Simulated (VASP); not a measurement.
# Ta2N (P-31m) in VASP: a series of runs

The runs below take Ta2N through single point, with PBEsol.

All numbers are computed with VASP 6.6.1; they aren't measurements. Logs are shortened: lines on timing, memory, paths and dates and some standing lists are left out, and cuts for length are marked.

## (1) The cell of the first run

It takes space group P-31m (No. 162, trigonal). The conventional cell has a = 5.297 Å, b = 5.297 Å, c = 4.939 Å, α = 90.00°, β = 90.00°, γ = 120.00°. Within 2.8 Å of Ta (site symmetry m) lie 3 N at 2.15 to 2.16 Å. Within 2.9 Å of N (site symmetry 32) lie 6 Ta at 2.16 Å. Within 2.8 Å of N (site symmetry -3m) lie 6 Ta at 2.15 Å.

## (2) Single point, PBEsol

Input file INCAR:

```
PREC = Accurate
ENCUT = 520
EDIFF = 1E-6
ISMEAR = 0
SIGMA = 0.1
LREAL = False
LASPH = True
NELM = 80
ALGO = Normal
ISIF = 2
LWAVE = False
LCHARG = False
GGA = PS
NBANDS = 50
ISYM = 0
```

Input file KPOINTS:

```
Automatic mesh
0
Gamma
  6 6 6
  0.5 0.5 0.5
```

Input file POSCAR:

```
Ta2N
1.0
    5.2965720514      0.0000000000      0.0000000000
   -2.6482860257      4.5869659495      0.0000000000
    0.0000000000      0.0000000000      4.9391825701
Ta N
6 3
Direct
    0.6663616700      0.6663616700      0.7536182600
    0.0000000000      0.3336383300      0.7536182600
    0.3336383300      0.0000000000      0.7536182600
    0.3336383300      0.3336383300      0.2463817400
    0.0000000000      0.6663616700      0.2463817400
    0.6663616700      0.0000000000      0.2463817400
    0.6666666667      0.3333333333      0.5000000000
    0.3333333333      0.6666666667      0.5000000000
    0.0000000000      0.0000000000      0.0000000000
```

Potentials or basis: VASP PAW PBE potentials, release 64 (Ta_pv, N).

Run with:

```sh
cat potpaw_PBE.64/Ta_pv/POTCAR potpaw_PBE.64/N/POTCAR > POTCAR
mpirun -np 1 vasp_std > vasp.out
```

OUTCAR:

```text
PREC = Accurate
   ENCUT = 520
   EDIFF = 1E-6
   ISMEAR = 0
   LREAL = False
   LASPH = True
   NELM = 80
   ISIF = 2
   GGA = PS
   ISYM = 0

 ion  position               nearest neighbor table
   1  0.666  0.666  0.754-   9 2.15   8 2.16   7 2.16   4 3.00   5 3.01   6 3.01   2 3.06   2 3.06
                             3 3.06   3 3.06   3 3.06   2 3.06   4 3.06   5 3.07   6 3.07
   2  0.000  0.334  0.754-   9 2.15   7 2.16   8 2.16   5 3.00   4 3.01   6 3.01   1 3.06   1 3.06
                             3 3.06   3 3.06   3 3.06   1 3.06   5 3.06   4 3.07   6 3.07
   3  0.334  0.000  0.754-   9 2.15   8 2.16   7 2.16   6 3.00   4 3.01   5 3.01   2 3.06   1 3.06
                             1 3.06   2 3.06   2 3.06   1 3.06   6 3.06   5 3.07   4 3.07
   4  0.334  0.334  0.246-   9 2.15   7 2.16   8 2.16   1 3.00   2 3.01   3 3.01   5 3.06   5 3.06
                             6 3.06   6 3.06   6 3.06   5 3.06   1 3.06   2 3.07   3 3.07
   5  0.000  0.666  0.246-   9 2.15   8 2.16   7 2.16   2 3.00   1 3.01   3 3.01   4 3.06   4 3.06
                             6 3.06   6 3.06   6 3.06   4 3.06   2 3.06   1 3.07   3 3.07
   6  0.666  0.000  0.246-   9 2.15   7 2.16   8 2.16   3 3.00   1 3.01   2 3.01   4 3.06   5 3.06
                             4 3.06   5 3.06   5 3.06   4 3.06   3 3.06   2 3.07   1 3.07
   7  0.667  0.333  0.500-   2 2.16   6 2.16   5 2.16   3 2.16   4 2.16   1 2.16
   8  0.333  0.667  0.500-   5 2.16   3 2.16   2 2.16   6 2.16   1 2.16   4 2.16
   9  0.000  0.000  0.000-   3 2.15   6 2.15   1 2.15   4 2.15   5 2.15   2 2.15

IMPORTANT INFORMATION: All symmetrisations will be switched off!
NOSYMM: (Re-)initialisation of all symmetry stuff for point group C_1.

----------------------------------------------------------------------------------------

                                     Primitive cell

  volume of cell :     119.9984

  direct lattice vectors                    reciprocal lattice vectors
     5.296572051  0.000000000  0.000000000     0.188801359  0.109004515  0.000000000
    -2.648286026  4.586965949  0.000000000     0.000000000  0.218009031  0.000000000
     0.000000000  0.000000000  4.939182570     0.000000000  0.000000000  0.202462652

  length of vectors
     5.296572051  5.296572051  4.939182570     0.218009031  0.218009031  0.202462652

  position of ions in fractional coordinates (direct lattice)
     0.666361670  0.666361670  0.753618260
     0.000000000  0.333638330  0.753618260
     0.333638330  0.000000000  0.753618260
     0.333638330  0.333638330  0.246381740
     0.000000000  0.666361670  0.246381740
     0.666361670  0.000000000  0.246381740
     0.666666667  0.333333333  0.500000000
     0.333333333  0.666666667  0.500000000
     0.000000000  0.000000000  0.000000000

  ion indices of the primitive-cell ions
   primitive index   ion index
                 1           1
                 2           2
                 3           3
                 4           4
                 5           5
                 6           6
                 7           7
                 8           8
                 9           9

----------------------------------------------------------------------------------------

 KPOINTS: Automatic mesh

Automatic generation of k-mesh.
 Grid dimensions read from file:
 generate k-points for:    6    6    6

 Generating k-lattice:

  Cartesian coordinates                     Fractional coordinates (reciprocal lattice)
     0.031466893  0.018167419  0.000000000     0.166666667  0.000000000  0.000000000
     0.000000000  0.036334838  0.000000000     0.000000000  0.166666667  0.000000000
     0.000000000  0.000000000  0.033743775     0.000000000  0.000000000  0.166666667

  Length of vectors
     0.036334838  0.036334838  0.033743775

  Shift w.r.t. Gamma in fractional coordinates (k-lattice)
     0.500000000  0.500000000  0.500000000

 Subroutine IBZKPT returns following result:
 ===========================================

 Found    324 irreducible k-points:

 Following reciprocal coordinates:
            Coordinates               Weight
  0.083333  0.083333  0.083333      2.000000
 -0.083333  0.166667  0.083333      2.000000
 -0.166667  0.083333  0.083333      2.000000
 -0.083333 -0.083333  0.083333      2.000000
  0.083333 -0.166667  0.083333      2.000000
  0.166667 -0.083333  0.083333      2.000000
[... 16 lines left out ...]
  0.083333  0.500000  0.083333      2.000000
  0.500000 -0.416667  0.083333      2.000000
 [... further k-points ...]
   k-points           NKPTS =    324   k-points in BZ     NKDIM =    324   number of bands    NBANDS=     50
   number of dos      NEDOS =    301   number of ions     NIONS =      9
   total plane-waves  NPLWV =  64000
   dimension x,y,z NGX =    40 NGY =   40 NGZ =   40
   dimension x,y,z NGXF=    80 NGYF=   80 NGZF=   80
   ions per type =               6   3
   NGX,Y,Z   is equivalent  to a cutoff of  12.55, 12.55, 13.46 a.u.
   NGXF,Y,Z  is equivalent  to a cutoff of  25.11, 25.11, 26.93 a.u.
 SYSTEM =  unknown system
   PREC   = accura    normal or accurate (medium, high low for compatibility)
   ISTART =      0    job   : 0-new  1-cont  2-samecut
   ICHARG =      2    charge: 1-file 2-atom 10-const
   ISPIN  =      1    spin polarized calculation?
   LNONCOLLINEAR =      F non collinear calculations
   LSORBIT =      F    spin-orbit coupling
   LASPH  =      T    aspherical Exc in radial PAW
   ENCUT  =  520.0 eV  38.22 Ry    6.18 a.u.   9.85  9.85  9.18*2*pi/ulx,y,z
   NELM   =     80;   NELMIN=  2; NELMDL= -5     # of ELM steps
   EDIFF  = 0.1E-05   stopping-criterion for ELM
   LREAL  =      F    real-space projection
   EDIFFG = 0.1E-04   stopping-criterion for IOM
   NSW    =      0    number of steps for IOM
   IBRION =     -1    ionic relax: 0-MD 1-quasi-New 2-CG
   NFREE  =      0    steps in history (QN), initial steepest desc. (CG)
   ISIF   =      2    stress and relaxation
   ISYM   =      0    0-nonsym 1-usesym 2-fastsym
   POTIM  = 0.5000    time-step for ionic-motion
   TEBEG  =    0.0;   TEEND  =   0.0 temperature during run
   PSTRESS=    0.0 pullay stress
   NELECT =      81.0000    total number of electrons
   NUPDOWN=      -1.0000    fix difference up-down
   EMIN   =  10.00;   EMAX   =-10.00  energy-range for DOS
   EFERMI =   0.00;   METHOD = LEGACY
   ISMEAR =     0;   SIGMA  =   0.10  broadening in eV -4-tet -1-fermi 0-gaus
   EFERMI_NEDOS =   21; number of points for ismear=-14 and -15
   IALGO  =     38    algorithm
   IMIX   =      4    mixing-type and parameters
     AMIX     =   0.40;   BMIX     =  1.00
     AMIX_MAG =   1.60;   BMIX_MAG =  1.00
  volume/ion in A,a.u.               =      13.33        89.98
  Fermi-wavevector in a.u.,A,eV,Ry     =   1.436078  2.713794 28.059565  2.062320
  Thomas-Fermi vector in A             =   2.555306
   LORBIT       =      0    0 simple, 1 ext, 2 COOP (PROOUT), +10 PAW based schemes
   GGA     = PS    functional components
   LHFCALC =     F    Hartree Fock is set to
   AEXX    =    0.0000 exact exchange contribution
   IVDW    =     0    specifies the selected vdW correction
   LEPSILON=     F    determine dielectric tensor
   LRPA    =     F    only Hartree local field effects (RPA)
 non-spin polarized calculation
 Gauss-broadening in eV      SIGMA  =   0.10
  energy-cutoff  :      520.00
  volume of cell :      120.00
 maximum number of plane-waves:      3249
   NGX = 19   NGY = 19   NGZ = 19

 number of electron      81.0000001 magnetization

 Free energy of the ion-electron system (eV)
  ---------------------------------------------------
  ext. energy  EPLUGINS =         0.00000000
  ---------------------------------------------------
  free energy    TOTEN  =      -110.51035147 eV

  energy without entropy =     -110.49346164  energy(sigma->0) =     -110.50190655

 E-fermi :   7.3408     XC(G=0): -13.0836

 val. band max:        7.3323352114   @ k =   0.4167   0.2500   0.4167
 cond. band min:       7.3472726583   @ k =   0.2500  -0.3333  -0.4167
 fundamental gap:      0.0149374470
 Fermi energy:         7.3408375083

 k-point     1 :       0.0833    0.0833    0.0833
  band No.  band energies     occupation
      1     -28.3363      2.00000
      2     -28.0027      2.00000
      3     -27.9430      2.00000
      4     -27.8661      2.00000
      5     -27.7891      2.00000
      6     -27.7597      2.00000
[... 42 lines left out ...]
     49      10.2165      0.00000
     50      10.4773      0.00000

 k-point     2 :      -0.0833    0.1667    0.0833
  band No.  band energies     occupation
      1     -28.3357      2.00000
      2     -28.0235      2.00000
      3     -27.8973      2.00000
      4     -27.8726      2.00000
      5     -27.8261      2.00000
      6     -27.7422      2.00000
[... 42 lines left out ...]
     49      10.4376      0.00000
     50      10.5020      0.00000

 k-point     3 :      -0.1667    0.0833    0.0833
  band No.  band energies     occupation
      1     -28.3363      2.00000
      2     -28.0027      2.00000
      3     -27.9430      2.00000
      4     -27.8661      2.00000
      5     -27.7891      2.00000
      6     -27.7597      2.00000
[... 42 lines left out ...]
     49      10.2299      0.00000
     50      10.4733      0.00000

 k-point     4 :      -0.0833   -0.0833    0.0833
  band No.  band energies     occupation
      1     -28.3357      2.00000
      2     -28.0235      2.00000
      3     -27.8973      2.00000
      4     -27.8726      2.00000
      5     -27.8261      2.00000
      6     -27.7422      2.00000
[... 999 lines left out ...]
 k-point    23 :       0.0833    0.5000    0.0833
  band No.  band energies     occupation
      1     -28.2316      2.00000
      2     -28.0454      2.00000
      3     -27.9333      2.00000
      4     -27.9087      2.00000
      5     -27.8671      2.00000
      6     -27.7515      2.00000
[... 42 lines left out ...]
     49      10.2701      0.00000
     50      10.5416      0.00000

 k-point    24 :       0.5000   -0.4167    0.0833
  band No.  band energies     occupation
      1     -28.2236      2.00000
      2     -28.0738      2.00000
      3     -27.9497      2.00000
      4     -27.8885      2.00000
      5     -27.8602      2.00000
      6     -27.7324      2.00000
[... 42 lines left out ...]
     49      10.3571      0.00000
     50      10.5203      0.00000

 [... further k-points ...]

------------------------ aborting loop because EDIFF is reached ----------------------------------------

  FORCE on cell =-STRESS in cart. coord.  units (eV):
  Direction    XX          YY          ZZ          XY          YZ          ZX
  --------------------------------------------------------------------------------------
  -------------------------------------------------------------------------------------
  Total       -3.5384904     -3.5384803     -3.5601800      0.0000060     -0.0000203     -0.0000040
  in kB      -47.2447025    -47.2445688    -47.5342951      0.0000795     -0.0002707     -0.0000536
  external PRESSURE =     -47.3411888 kB  Pullay stress =       0.0000000 kB

 VOLUME and BASIS-vectors are now :
 -----------------------------------------------------------------------------
  energy-cutoff  :      520.00
  volume of cell :      120.00
      direct lattice vectors                 reciprocal lattice vectors
     5.296572051  0.000000000  0.000000000     0.188801359  0.109004515  0.000000000
    -2.648286026  4.586965949  0.000000000     0.000000000  0.218009031  0.000000000
     0.000000000  0.000000000  4.939182570     0.000000000  0.000000000  0.202462652

 POSITION                                       TOTAL-FORCE (eV/Angst)
 -----------------------------------------------------------------------------------
      1.76472      3.05658      3.72226         0.032900      0.056987     -0.123054
     -0.88357      1.53039      3.72226         0.032918     -0.057001     -0.123058
      1.76714      0.00000      3.72226        -0.065815      0.000009     -0.123057
      0.88357      1.53039      1.21692        -0.032904     -0.056994      0.123054
     -1.76472      3.05658      1.21692        -0.032899      0.056973      0.123071
      3.52943      0.00000      1.21692         0.065789     -0.000008      0.123067
      2.64829      1.52899      2.46959        -0.000019     -0.000045      0.000039
     -0.00000      3.05798      2.46959        -0.000028     -0.000044      0.000034
      0.00000      0.00000      0.00000         0.000056      0.000122     -0.000096
 -----------------------------------------------------------------------------------
    total drift:                                0.000032      0.000080      0.000055

  FREE ENERGIE OF THE ION-ELECTRON SYSTEM (eV)
  ---------------------------------------------------
  free  energy   TOTEN  =      -110.5103514689 eV

  energy  without entropy=     -110.4934616385  energy(sigma->0) =     -110.50190655
```

Run time: 30 min. Hardware: 1 thread of Intel Xeon Platinum 8488C (Sapphire Rapids), shared host; peak memory 1.3 GiB.

What came out:

```
Free energy            : -110.5104 eV
Pressure               : -4.7 GPa
Largest force          : 0.140 eV/Å
Band gap on the k mesh : zero (an odd number of electrons rules out a gap without spin polarisation)
```

Forces on the atoms (eV/Å):
```
Ta   0.033  0.057 -0.123
Ta   0.033 -0.057 -0.123
Ta  -0.066  0.000 -0.123
Ta  -0.033 -0.057  0.123
Ta  -0.033  0.057  0.123
Ta   0.066  0.000  0.123
N    0.000  0.000  0.000
N    0.000  0.000  0.000
N    0.000  0.000  0.000
```

Levels at points of the mesh, in eV from the Fermi level:
```tsv
k point	band 39	band 40	band 41	band 42	band 43	band 44
(0.08, 0.08, 0.08)	-0.90	-0.45	-0.37	0.14	0.67	0.85
```

Caveat: the cell stands under tension; the PAW data sets were made with another functional, which shifts forces and pressure a little; spin-orbit coupling is left out, which moves the levels of the heavy elements.

## (3) Single point, PBEsol

Input file INCAR:

```
PREC = Accurate
ENCUT = 520
EDIFF = 1E-7
ISMEAR = 0
SIGMA = 0.2
LREAL = False
LASPH = True
NELM = 100
ALGO = Normal
ISIF = 2
LWAVE = False
LCHARG = True
GGA = PS
LELF = True
LVHAR = True
NBANDS = 50
```

Input file KPOINTS:

```
Automatic mesh
0
Gamma
  12 12 8
```

POSCAR is that of step 2.

Potentials or basis: VASP PAW PBE potentials, release 64 (Ta_pv, N).

Run with:

```sh
cat potpaw_PBE.64/Ta_pv/POTCAR potpaw_PBE.64/N/POTCAR > POTCAR
mpirun -np 1 vasp_std > vasp.out
```

It took 5.5 min on 1 thread of Intel Xeon 6975P-C (Granite Rapids), shared host; peak memory 0.64 GiB.

Results (log left out):

* Free energy: -110.5394 eV
* Pressure: -4.7 GPa
* Largest force: 0.123 eV/Å
* Band gap on the k mesh: zero (an odd number of electrons rules out a gap without spin polarisation)

Forces on the atoms (eV/Å):
```
Ta   0.017  0.029 -0.119
Ta   0.017 -0.029 -0.119
Ta  -0.033  0.000 -0.119
Ta  -0.017 -0.029  0.119
Ta  -0.017  0.029  0.119
Ta   0.033  0.000  0.119
N    0.000  0.000  0.000
N    0.000  0.000  0.000
N    0.000  0.000  0.000
```

Stress tensor (GPa, compression positive):
```
-4.80  0.00  0.00
 0.00 -4.80  0.00
 0.00  0.00 -4.61
```

Levels at points of the mesh, in eV from the Fermi level:
```
           k point  band 37  band 38  band 39  band 40  band 41  band 42  band 43  band 44  band 45  band 46
(0.00, 0.00, 0.00)    -1.64    -0.82    -0.49    -0.49    -0.35    -0.12    -0.12     0.69     0.69     1.73
(0.50, 0.00, 0.00)    -2.09    -1.98    -1.41     0.37     0.57     0.94     0.98     1.79     2.25     2.37
(0.00, 0.00, 0.50)    -1.75    -1.75    -1.40    -1.40    -0.94     0.64     0.64     0.84     2.04     2.04
(0.50, 0.00, 0.50)    -2.14    -1.26    -1.22    -0.75    -0.11     0.13     0.16     0.62     0.97     2.64
```

Caveat: the cell stands under tension; the PAW data sets were made with another functional, which shifts forces and pressure a little; spin-orbit coupling is left out, which moves the levels of the heavy elements.
